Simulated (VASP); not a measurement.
# Al5GaP6 (P31m) in VASP: further runs

Aim: see how the results for Al5GaP6 move with the level of theory and the settings. Levels: PBE, LDA, r2SCAN. Tasks: single point.

Everything below comes from runs of VASP 6.6.1. Logs are shortened: lines on timing, memory, paths and dates and some standing lists are left out, and cuts for length are marked.

**1. The cell of the first run**

It takes space group P31m (No. 157, trigonal). The conventional cell has a = 6.732 Å, b = 6.732 Å, c = 6.386 Å, α = 90.00°, β = 90.00°, γ = 120.00°. Al (site symmetry m) has 4 P at 2.38 to 2.39 Å within 3.1 Å. Al (site symmetry 3) has 4 P at 2.38 to 2.39 Å within 3.1 Å. Within 3.2 Å of Ga (site symmetry 3m) lie 4 P at 2.39 to 2.40 Å. P (site symmetry m) has 3 Al at 2.38 to 2.39 Å and 1 Ga at 2.39 Å within 3.1 Å. P (site symmetry 3) has 4 Al at 2.38 to 2.39 Å within 3.1 Å. P (site symmetry 3m) has 3 Al at 2.38 Å and 1 Ga at 2.40 Å within 3.1 Å.

**2. Single point, PBE**

The input, INCAR:

```
SYSTEM = Al5GaP6
ALGO     = Normal         ! electronic algorithm
EDIFF    = 1E-6           ! SCF threshold, eV
ENCUT    = 500            ! plane-wave cutoff, eV
GGA      = PE             ! functional
GGA_COMPAT= .FALSE.      
ISIF     = 2              ! what is computed and relaxed
ISMEAR   = 0              ! smearing method
LASPH    = .TRUE.         ! aspherical terms in the spheres
LCHARG   = .FALSE.        ! write CHGCAR
LREAL    = .FALSE.        ! projectors in reciprocal space
LWAVE    = .FALSE.        ! write WAVECAR
NBANDS   = 41             ! bands
NELM     = 120            ! most SCF steps
PREC     = Accurate       ! precision mode
SIGMA    = 0.01           ! smearing width, eV
```

The input, KPOINTS:

```
k-points
0
G
  6 6 4
  0 0 0
```

The input, POSCAR:

```
Al5GaP6
1.0
    6.7321684249      0.0000000000      0.0000000000
   -3.3660842124      5.8302288785      0.0000000000
    0.0000000000      0.0000000000      6.3858832000
Al Ga P
5 1 6
Direct
    0.3335270000      0.3335270000      0.9998750000
    0.0000000000      0.6664730000      0.9998750000
    0.6664730000      0.0000000000      0.9998750000
    0.6666666667      0.3333333333      0.5000690000
    0.3333333333      0.6666666667      0.5000690000
    0.0000000000      0.0000000000      0.5012490000
    0.3336980000      0.3336980000      0.3745030000
    0.0000000000      0.6663020000      0.3745030000
    0.6663020000      0.0000000000      0.3745030000
    0.6666666667      0.3333333333      0.8745560000
    0.3333333333      0.6666666667      0.8745560000
    0.0000000000      0.0000000000      0.8763640000
```

Potentials or basis: VASP PAW PBE potentials, release 64 (Al, Ga_d, P).

Launch:

```sh
> cat potpaw_PBE.64/Al/POTCAR potpaw_PBE.64/Ga_d/POTCAR potpaw_PBE.64/P/POTCAR > POTCAR
> mpirun -np 1 vasp_std > vasp.out
```

OUTCAR:

```text
SYSTEM = Al5GaP6
   EDIFF = 1E-6
   ENCUT = 500
   GGA = PE
   ISIF = 2
   ISMEAR = 0
   LASPH = .TRUE.
   LREAL = .FALSE.
   NELM = 120
   PREC = Accurate

 ion  position               nearest neighbor table
   1  0.334  0.334  1.000-  12 2.38  11 2.38  10 2.38   7 2.39
   2  0.000  0.666  1.000-  12 2.38  11 2.38  10 2.38   8 2.39
   3  0.666  0.000  1.000-  12 2.38  10 2.38  11 2.38   9 2.39
   4  0.667  0.333  0.500-   9 2.38   8 2.38   7 2.38  10 2.39
   5  0.333  0.667  0.500-   8 2.38   9 2.38   7 2.38  11 2.39
   6  0.000  0.000  0.501-   8 2.39   9 2.39   7 2.39  12 2.40
   7  0.334  0.334  0.375-   5 2.38   4 2.38   6 2.39   1 2.39
   8  0.000  0.666  0.375-   5 2.38   4 2.38   6 2.39   2 2.39
   9  0.666  0.000  0.375-   4 2.38   5 2.38   6 2.39   3 2.39
  10  0.667  0.333  0.875-   3 2.38   2 2.38   1 2.38   4 2.39
  11  0.333  0.667  0.875-   2 2.38   3 2.38   1 2.38   5 2.39
  12  0.000  0.000  0.876-   2 2.38   3 2.38   1 2.38   6 2.40

  LATTYP: Found a hexagonal cell.
 ALAT       =     6.7321684249
 C/A-ratio  =     0.9485626023

  Lattice vectors:

 A1 = (   6.7321684249,   0.0000000000,   0.0000000000)
 A2 = (  -3.3660842124,   5.8302288785,   0.0000000000)
 A3 = (   0.0000000000,   0.0000000000,   6.3858832000)

Analysis of symmetry for initial positions (statically):
=====================================================================
 Subroutine PRICEL returns:
 Original cell was already a primitive cell.

 Routine SETGRP: Setting up the symmetry group for a
 hexagonal supercell.

 Subroutine GETGRP returns: Found  6 space group operations
 (whereof  6 operations were pure point group operations)
 out of a pool of 24 trial point group operations.

The static configuration has the point symmetry C_3v.

Analysis of symmetry for dynamics (positions and initial velocities):
=====================================================================
 Subroutine PRICEL returns:
 Original cell was already a primitive cell.

 Routine SETGRP: Setting up the symmetry group for a
 hexagonal supercell.

 Subroutine GETGRP returns: Found  6 space group operations
 (whereof  6 operations were pure point group operations)
 out of a pool of 24 trial point group operations.

The dynamic configuration has the point symmetry C_3v.

 Subroutine INISYM returns: Found  6 space group operations
 (whereof  6 operations are pure point group operations),
 and found     1 'primitive' translations

----------------------------------------------------------------------------------------

                                     Primitive cell

  volume of cell :     250.6464

  direct lattice vectors                    reciprocal lattice vectors
     6.732168425  0.000000000  0.000000000     0.148540550  0.085759926  0.000000000
    -3.366084212  5.830228878  0.000000000     0.000000000  0.171519853  0.000000000
     0.000000000  0.000000000  6.385883200     0.000000000  0.000000000  0.156595410

  length of vectors
     6.732168425  6.732168425  6.385883200     0.171519853  0.171519853  0.156595410

  position of ions in fractional coordinates (direct lattice)
     0.333527000  0.333527000  0.999875000
     0.000000000  0.666473000  0.999875000
     0.666473000  0.000000000  0.999875000
     0.666666667  0.333333333  0.500069000
     0.333333333  0.666666667  0.500069000
     0.000000000  0.000000000  0.501249000
     0.333698000  0.333698000  0.374503000
     0.000000000  0.666302000  0.374503000
     0.666302000  0.000000000  0.374503000
     0.666666667  0.333333333  0.874556000
     0.333333333  0.666666667  0.874556000
     0.000000000  0.000000000  0.876364000

  ion indices of the primitive-cell ions
   primitive index   ion index
                 1           1
                 2           2
                 3           3
                 4           4
                 5           5
                 6           6
                 7           7
                 8           8
                 9           9
                10          10
                11          11
                12          12

----------------------------------------------------------------------------------------

 KPOINTS: k-points

Automatic generation of k-mesh.
 Grid dimensions read from file:
 generate k-points for:    6    6    4

 Generating k-lattice:

  Cartesian coordinates                     Fractional coordinates (reciprocal lattice)
     0.024756758  0.014293321  0.000000000     0.166666667  0.000000000  0.000000000
     0.000000000  0.028586642  0.000000000     0.000000000  0.166666667  0.000000000
     0.000000000  0.000000000  0.039148853     0.000000000  0.000000000  0.250000000

  Length of vectors
     0.028586642  0.028586642  0.039148853

  Shift w.r.t. Gamma in fractional coordinates (k-lattice)
     0.000000000  0.000000000  0.000000000

 Subroutine IBZKPT returns following result:
 ===========================================

 Found     24 irreducible k-points:

 Following reciprocal coordinates:
            Coordinates               Weight
  0.000000  0.000000  0.000000      1.000000
  0.166667 -0.000000  0.000000      6.000000
  0.333333 -0.000000  0.000000      6.000000
  0.500000  0.000000  0.000000      3.000000
  0.166667  0.166667  0.000000      6.000000
  0.333333  0.166667  0.000000     12.000000
[... 16 lines left out ...]
  0.333333  0.166667  0.500000     12.000000
  0.333333  0.333333  0.500000      2.000000
   k-points           NKPTS =     24   k-points in BZ     NKDIM =     24   number of bands    NBANDS=     41
   number of dos      NEDOS =    301   number of ions     NIONS =     12
   total plane-waves  NPLWV = 120000
   dimension x,y,z NGX =    50 NGY =   50 NGZ =   48
   dimension x,y,z NGXF=   100 NGYF=  100 NGZF=   96
   ions per type =               5   1   6
   NGX,Y,Z   is equivalent  to a cutoff of  12.35, 12.35, 12.50 a.u.
   NGXF,Y,Z  is equivalent  to a cutoff of  24.69, 24.69, 24.99 a.u.
 SYSTEM =  Al5GaP6
   PREC   = accura    normal or accurate (medium, high low for compatibility)
   ISTART =      0    job   : 0-new  1-cont  2-samecut
   ICHARG =      2    charge: 1-file 2-atom 10-const
   ISPIN  =      1    spin polarized calculation?
   LNONCOLLINEAR =      F non collinear calculations
   LSORBIT =      F    spin-orbit coupling
   LASPH  =      T    aspherical Exc in radial PAW
   ENCUT  =  500.0 eV  36.75 Ry    6.06 a.u.  12.27 12.27 11.64*2*pi/ulx,y,z
   NELM   =    120;   NELMIN=  2; NELMDL= -5     # of ELM steps
   EDIFF  = 0.1E-05   stopping-criterion for ELM
   LREAL  =      F    real-space projection
   EDIFFG = 0.1E-04   stopping-criterion for IOM
   NSW    =      0    number of steps for IOM
   IBRION =     -1    ionic relax: 0-MD 1-quasi-New 2-CG
   NFREE  =      0    steps in history (QN), initial steepest desc. (CG)
   ISIF   =      2    stress and relaxation
   ISYM   =      2    0-nonsym 1-usesym 2-fastsym
   POTIM  = 0.5000    time-step for ionic-motion
   TEBEG  =    0.0;   TEEND  =   0.0 temperature during run
   PSTRESS=    0.0 pullay stress
   NELECT =      58.0000    total number of electrons
   NUPDOWN=      -1.0000    fix difference up-down
   EMIN   =  10.00;   EMAX   =-10.00  energy-range for DOS
   EFERMI =   0.00;   METHOD = LEGACY
   ISMEAR =     0;   SIGMA  =   0.01  broadening in eV -4-tet -1-fermi 0-gaus
   EFERMI_NEDOS =   21; number of points for ismear=-14 and -15
   IALGO  =     38    algorithm
   IMIX   =      4    mixing-type and parameters
     AMIX     =   0.40;   BMIX     =  1.00
     AMIX_MAG =   1.60;   BMIX_MAG =  1.00
  volume/ion in A,a.u.               =      20.89       140.95
  Fermi-wavevector in a.u.,A,eV,Ry     =   1.005072  1.899310 13.744181  1.010169
  Thomas-Fermi vector in A             =   2.137728
   LORBIT       =      0    0 simple, 1 ext, 2 COOP (PROOUT), +10 PAW based schemes
   GGA     = PE    functional components
   LHFCALC =     F    Hartree Fock is set to
   AEXX    =    0.0000 exact exchange contribution
   IVDW    =     0    specifies the selected vdW correction
   LEPSILON=     F    determine dielectric tensor
   LRPA    =     F    only Hartree local field effects (RPA)
 non-spin polarized calculation
 Gauss-broadening in eV      SIGMA  =   0.01
  energy-cutoff  :      500.00
  volume of cell :      250.65
 maximum number of plane-waves:      6384
 NGX is ok and might be reduce to    50

 number of electron      57.9999987 magnetization

 Free energy of the ion-electron system (eV)
  ---------------------------------------------------
  ext. energy  EPLUGINS =         0.00000000
  ---------------------------------------------------
  free energy    TOTEN  =       -60.94009274 eV

  energy without entropy =      -60.94009274  energy(sigma->0) =      -60.94009274

 E-fermi :   4.5162     XC(G=0):  -9.1982

 val. band max:        4.4372208438   @ k =   0.0000   0.0000   0.0000
 cond. band min:       6.1705730841   @ k =  -0.3333  -0.3333   0.2500
 fundamental gap:      1.7333522403
 Fermi energy:         4.5162381938

 k-point     1 :       0.0000    0.0000    0.0000
  band No.  band energies     occupation
      1      -9.8351      2.00000
      2      -9.8351      2.00000
      3      -9.8343      2.00000
      4      -9.7491      2.00000
      5      -9.7491      2.00000
      6      -7.1854      2.00000
[... 33 lines left out ...]
     40      10.3688      0.00000
     41      10.3807      0.00000

 k-point     2 :       0.1667   -0.0000    0.0000
  band No.  band energies     occupation
      1      -9.8354      2.00000
      2      -9.8353      2.00000
      3      -9.8339      2.00000
      4      -9.7492      2.00000
      5      -9.7491      2.00000
      6      -7.0949      2.00000
[... 33 lines left out ...]
     40       9.9902      0.00000
     41      10.0749      0.00000

 k-point     3 :       0.3333   -0.0000    0.0000
  band No.  band energies     occupation
      1      -9.8357      2.00000
      2      -9.8356      2.00000
      3      -9.8334      2.00000
      4      -9.7492      2.00000
      5      -9.7491      2.00000
      6      -6.8316      2.00000
[... 33 lines left out ...]
     40       9.5074      0.00000
     41       9.6575      0.00000

 k-point     4 :       0.5000    0.0000    0.0000
  band No.  band energies     occupation
      1      -9.8358      2.00000
      2      -9.8357      2.00000
      3      -9.8332      2.00000
      4      -9.7492      2.00000
      5      -9.7491      2.00000
      6      -6.4807      2.00000
[... 825 lines left out ...]
     40       9.2094      0.00000
     41       9.2954      0.00000

 k-point    23 :       0.3333    0.1667    0.5000
  band No.  band energies     occupation
      1      -9.8359      2.00000
      2      -9.8358      2.00000
      3      -9.8314      2.00000
      4      -9.7493      2.00000
      5      -9.7493      2.00000
      6      -6.0450      2.00000
[... 33 lines left out ...]
     40       9.0686      0.00000
     41       9.1830      0.00000

 k-point    24 :       0.3333    0.3333    0.5000
  band No.  band energies     occupation
      1      -9.8359      2.00000
      2      -9.8359      2.00000
      3      -9.8313      2.00000
      4      -9.7493      2.00000
      5      -9.7493      2.00000
      6      -5.8408      2.00000
[... 33 lines left out ...]
     40       8.6048      0.00000
     41       8.6048      0.00000

------------------------ aborting loop because EDIFF is reached ----------------------------------------

  FORCE on cell =-STRESS in cart. coord.  units (eV):
  Direction    XX          YY          ZZ          XY          YZ          ZX
  --------------------------------------------------------------------------------------
  -------------------------------------------------------------------------------------
  Total       -0.1265209     -0.1265209     -0.1329214     -0.0000000     -0.0000000     -0.0000000
  in kB       -0.8087443     -0.8087443     -0.8496577     -0.0000000     -0.0000000     -0.0000000
  external PRESSURE =      -0.8223821 kB  Pullay stress =       0.0000000 kB

 VOLUME and BASIS-vectors are now :
 -----------------------------------------------------------------------------
  energy-cutoff  :      500.00
  volume of cell :      250.65
      direct lattice vectors                 reciprocal lattice vectors
     6.732168425  0.000000000  0.000000000     0.148540550  0.085759926  0.000000000
    -3.366084212  5.830228878  0.000000000     0.000000000  0.171519853  0.000000000
     0.000000000  0.000000000  6.385883200     0.000000000  0.000000000  0.156595410

 POSITION                                       TOTAL-FORCE (eV/Angst)
 -----------------------------------------------------------------------------------
      1.12268      1.94454      6.38508         0.000162      0.000281     -0.000065
     -2.24340      3.88569      6.38508         0.000162     -0.000281     -0.000065
      4.48681      0.00000      6.38508        -0.000324      0.000000     -0.000065
      3.36608      1.94341      3.19338        -0.000000      0.000000      0.000892
     -0.00000      3.88682      3.19338        -0.000000      0.000000      0.000892
      0.00000      0.00000      3.20092        -0.000000      0.000000     -0.000931
      1.12326      1.94554      2.39153         0.002780      0.004815     -0.001752
     -2.24283      3.88469      2.39153         0.002780     -0.004815     -0.001752
      4.48566      0.00000      2.39153        -0.005559      0.000000     -0.001752
      3.36608      1.94341      5.58481        -0.000000      0.000000     -0.000337
     -0.00000      3.88682      5.58481        -0.000000      0.000000     -0.000337
      0.00000      0.00000      5.59636        -0.000000      0.000000      0.005275
 -----------------------------------------------------------------------------------
    total drift:                               -0.000002     -0.000003      0.000094

  FREE ENERGIE OF THE ION-ELECTRON SYSTEM (eV)
  ---------------------------------------------------
  free  energy   TOTEN  =       -60.9400927382 eV

  energy  without entropy=      -60.9400927382  energy(sigma->0) =      -60.94009274
```

It took 6 min on 1 thread of Oxide Virtual Turin-like, shared host; peak memory 0.41 GiB.

Results:

- Free energy: -60.9401 eV
- Pressure: -0.1 GPa
- Largest force: 0.006 eV/Å
- Band gap on the k mesh: 1.73 eV (least direct gap 2.12 eV)

Forces on the atoms (eV/Å):
```
Al   0.000  0.000  0.000
Al   0.000  0.000  0.000
Al   0.000  0.000  0.000
Al   0.000  0.000  0.001
Al   0.000  0.000  0.001
Ga   0.000  0.000 -0.001
P    0.003  0.005 -0.002
P    0.003 -0.005 -0.002
P   -0.006  0.000 -0.002
P    0.000  0.000  0.000
P    0.000  0.000  0.000
P    0.000  0.000  0.005
```

(Part 1 of 2 ends here.)
